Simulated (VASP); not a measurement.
A run of VASP 6.6.1 is set up as follows.

File INCAR:

```
PREC     = Accurate       # precision mode
ENCUT    = 520            # plane-wave cutoff, eV
EDIFF    = 1E-8           # SCF threshold, eV
ISMEAR   = -1             # smearing method
SIGMA    = 0.05           # smearing width, eV
LREAL    = False          # projectors in reciprocal space
LASPH    = True           # aspherical terms in the spheres
NELM     = 60             # most SCF steps
ALGO     = Normal         # electronic algorithm
ISIF     = 2              # what is computed and relaxed
LWAVE    = False          # write WAVECAR
LCHARG   = False          # write CHGCAR
GGA      = PE             # functional
LEFG     = True         
NBANDS   = 8              # bands
```

KPOINTS

```
Automatic mesh
0
Gamma
  16 16 16
```

POSCAR

```
N
1.0
   -1.2002580820      1.2185361238      1.2185361238
    1.2185361238     -1.2002580820      1.2185361238
    1.2185361238      1.2185361238     -1.2002580820
N
1
Direct
    0.0000000000      0.0000000000      0.0000000000
```

Potentials or basis: VASP PAW PBE potentials, release 64 (N).

The run is started by

```bash
$ cat potpaw_PBE.64/N/POTCAR > POTCAR
$ mpirun -np 1 vasp_std > vasp.out
```

Predict the band gap on the k mesh.

zero (an odd number of electrons rules out a gap without spin polarisation).

Predict the pressure.

-0.3 GPa.

Stress tensor (GPa, compression positive):
```
-0.28  1.46  1.46
 1.46 -0.28  1.46
 1.46  1.46 -0.28
```

Caveat: the cell differs from its parent crystal (equal xy, yz and zx shear strains of +1.5 %); without QUAD_EFG the Cq values of the log hold for a quadrupole moment of 1 mb, not for the nuclei.

Time and hardware: the VASP run behind this took 17 s on one MPI rank of Intel Xeon 8259CL. The host was shared with other jobs, which can slow a run.
